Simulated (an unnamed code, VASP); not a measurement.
## One calculation of Ta, two programs

```
CELL_PARAMETERS angstrom
2.87794 0.00000 0.00000
-1.43897 2.49237 0.00000
0.00000 0.00000 2.71460
ATOMIC_POSITIONS crystal
Ta 0.00000 0.00000 0.00000
```

Alike in both runs: functional r2SCAN; k mesh 21 × 21 × 20; occupations gaussian, width 0.1 eV; no spin polarisation.

The unnamed code relaxed the structure, and its values are those at the end. VASP's run is a single point on that final structure, the one shown.

|  | VASP | unnamed code |
| --- | --- | --- |
| version | VASP 6.6.1 | unnamed code |
| potentials or method | VASP PAW PBE potentials, release 64 (Ta_pv) | scalar-relativistic, plane waves, PAW |
| plane-wave cutoff (eV) | 520 | 500 |
| valence electrons in the cell | 11 | 13 |

```csv
,VASP,unnamed code,unnamed code less VASP
gap on the k mesh at the Fermi level (eV),none,none,-
pressure (GPa),0.6,0.0,-0.58
```

VASP's potentials were made for PBE, not for r2SCAN. A gap of «none» marks a metal or a gap that the smearing closes. With one functional, cell and mesh, what is left measures potentials, basis and numerics. VASP's potentials hold 11 valence electrons a cell and the unnamed code's 13, so a difference there can come from the potentials and not from the codes.

Spin-orbit coupling is off throughout.
